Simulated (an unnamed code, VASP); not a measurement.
# Ba2Ir in VASP and in the unnamed code

File INCAR:

```
PREC = Accurate
ENCUT = 600
EDIFF = 1E-7
ISMEAR = 0
SIGMA = 0.1
LREAL = F
LASPH = T
NELM = 60
ALGO = Fast
ISIF = 3
LWAVE = F
LCHARG = F
GGA = PE
IBRION = 2
NSW = 100
EDIFFG = -0.01
```

The input KPOINTS:

```
regular mesh
0
Gamma
  12 12 14
```

POSCAR

```
Ba2Ir
1.0
    5.4029951563      0.0000000000      0.0000000000
   -2.7014975781      4.6791310618      0.0000000000
    0.0000000000      0.0000000000      3.3250177821
Ba Ir
2 1
Direct
    0.3333333333      0.6666666667      0.5000000000
    0.6666666667      0.3333333333      0.5000000000
    0.0000000000      0.0000000000      0.0000000000
```

Input for the unnamed code:

```yaml
crystal:
  lattice:
    - [5.4029951563, 0.0, 0.0]
    - [-2.7014975781, 4.6791310618, 0.0]
    - [0.0, 0.0, 3.3250177821]
  atoms:
    - { symbol: Ba, position: [0.3333333333, 0.6666666667, 0.5] }
    - { symbol: Ba, position: [0.6666666667, 0.3333333333, 0.5] }
    - { symbol: Ir, position: [0.0, 0.0, 0.0] }
basis:
  ecutwfc: 420
kpoints:
  mp_grid: { grid: [12, 12, 14] }
hamiltonian:
  xc: pbe
scf:
  occupations: { method: gaussian, width: 0.1 }
output:
  forces: true
  stress: true
  eigenvalues: true
relax:
  adjacent_minimum: "off"
  f_tol: 0.01
  max_steps: 80
  cell: { stress_tol: 0.05 }
```

Alike in both runs: task relaxation of cell and atoms; functional PBE; k mesh 12 × 12 × 14; occupations gaussian, width 0.1 eV; no spin polarisation.

```csv
,VASP,unnamed code
version,VASP 6.6.1,unnamed code
potentials or method,"VASP PAW PBE potentials, release 64 (Ba_sv, Ir)","scalar-relativistic, plane waves, PAW"
plane-wave cutoff (eV),600,420
valence electrons in the cell,29,37
```

```csv
,VASP,unnamed code,unnamed code less VASP
"gap on the k mesh at the Fermi level, each at its own relaxed structure (eV)",none,none,-
relaxed volume (Å³/atom),29.66,28.35,-1.313
relaxed length of the cell vector where the two differ most in proportion (Å),3.446,3.387,-0.0595
```

A gap of «none» marks a metal or a gap that the smearing closes. VASP's potentials hold 29 valence electrons a cell and the unnamed code's 37, so a difference there can come from the potentials and not from the codes.

Spin-orbit coupling is off throughout.

How long it took:

- unnamed code: 67 s of wall time on 1 thread of an Arm Neoverse V2, started by `dft run input.yaml --threads 1 --pin off --max-ram 2560MiB --backend cpu --events-out ev --progress --plain --runs-dir out`.

Each time is that of a single run on a shared host, so it is rough. The unnamed code's time covers its whole relaxation, of 4 steps. The unnamed code was a development build.
